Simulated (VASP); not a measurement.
The system is Cd.

```
CELL_PARAMETERS angstrom
2.97887 0.00000 0.00000
-1.48944 2.57978 0.00000
0.00000 0.00000 5.61765
ATOMIC_POSITIONS crystal
Cd 0.33333 0.66667 0.25000
Cd 0.66667 0.33333 0.75000
```

```yaml
Program: VASP 6.6.1
Task: relaxation of volume and atoms at fixed shape
Functional: LDA
Potentials_or_basis: VASP PAW LDA potentials, release 64 (Cd)
Cutoff: 500 eV
k_mesh: 9 × 9 × 4
Occupations: fermi-dirac, width 0.1 eV
Spin: no spin polarisation
```

At the start: pressure -3.4 GPa; volume 21.59 Å³/atom.

**Question.** Where does the relaxation end?

**Answer.** Over 3 steps the energy falls by 14.6 meV/atom and the volume is 20.31 Å³/atom (-5.9 %); space group P6_3/mmc (No. 194, to 0.1 Å) before and after.

The path:
```tsv
step	energy change (eV)	largest force (eV/Å)	pressure (GPa)	volume (Å³)
1	0.0000	0.0000	-3.44	43.17
2	-0.0288	0.0000	0.48	40.34
3	-0.0293	0.0000	0.00	40.62
```

Final structure:
```
Cd
1.0
     2.91902    0.00000    0.00000
    -1.45951    2.52795    0.00000
     0.00000    0.00000    5.50479
Cd
2
Direct
  0.33333 0.66667 0.25000
  0.66667 0.33333 0.75000
```

The LDA cell relaxation behind this (2 atoms in its input) took 70 s of wall time on one MPI rank of AMD EPYC 7R13. Command: `mpirun -np 1 vasp_std > vasp.out`. The host was shared with other jobs.
